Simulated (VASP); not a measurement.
A run of VASP 6.6.1 is set up as follows.

POSCAR

```
BAs
1.0
    0.0000000000      2.3918698977      2.3918698977
    2.3918698977      0.0000000000      2.3918698977
    2.3918698977      2.3918698977      0.0000000000
B As
1 1
Direct
    0.0000000000      0.0000000000      0.0000000000
    0.2500000000      0.2500000000      0.2500000000
```

File INCAR.step1:

```
SYSTEM = BAs
PREC = Accurate
ENCUT = 500
EDIFF = 1E-8
ISMEAR = 0
SIGMA = 0.01
LREAL = .False.
LASPH = .True.
NELM = 80
ALGO = Normal
LWAVE = .True.
LCHARG = .False.
GGA = CA
```

Contents of INCAR.step2:

```
SYSTEM = BAs
PREC = Accurate
ENCUT = 500
EDIFF = 1E-8
ISMEAR = 0
SIGMA = 0.01
LREAL = .False.
LASPH = .True.
NELM = 1
ALGO = Exact
LWAVE = .True.
LCHARG = .False.
GGA = CA
NBANDS = 75
LOPTICS = .True.
ISTART = 1
```

The input INCAR.step3:

```
SYSTEM = BAs
PREC = Accurate
ENCUT = 500
EDIFF = 1E-8
ISMEAR = 0
SIGMA = 0.01
LREAL = .False.
LASPH = .True.
ALGO = EVGW0
LWAVE = .False.
LCHARG = .False.
GGA = CA
NELMGW = 1
NBANDS = 75
ENCUTGW = 60
NOMEGA = 48
PRECFOCK = Fast
ISTART = 1
NBANDSGW = 12
```

File KPOINTS:

```
Automatic mesh
0
Gamma
  4 4 4
  0 0 0
```

Potentials or basis: VASP PAW LDA potentials, release 64 (B_GW, As_GW).

The run is started by

```console
$ cat potpaw_LDA.64/B_GW/POTCAR potpaw_LDA.64/As_GW/POTCAR > POTCAR
$ cp INCAR.step1 INCAR
$ mpirun -np 1 vasp_std > vasp.out
$ cp INCAR.step2 INCAR
$ mpirun -np 1 vasp_std > vasp.out
$ cp INCAR.step3 INCAR
$ mpirun -np 1 vasp_std > vasp.out
```

Problem. Predict the quasiparticle gap.

Solution. 1.72 eV.

Problem. Predict the least direct quasiparticle gap.

Solution. 3.88 eV.

Problem. Predict the least direct gap of the starting levels on the mesh.

Solution. 3.23 eV.

Problem. Estimate the band gap of the starting levels on the mesh.

Solution. 1.32 eV.

Caveat: the k points lie up to 0.57 Å⁻¹ apart; bands, screening cutoff and mesh are small and nothing is extrapolated, so the quasiparticle values aren't converged.

The VASP run behind this (2 atoms in its input) took 43 s (wall time) on one MPI rank of Intel Xeon 8259CL. The host was shared with other jobs.
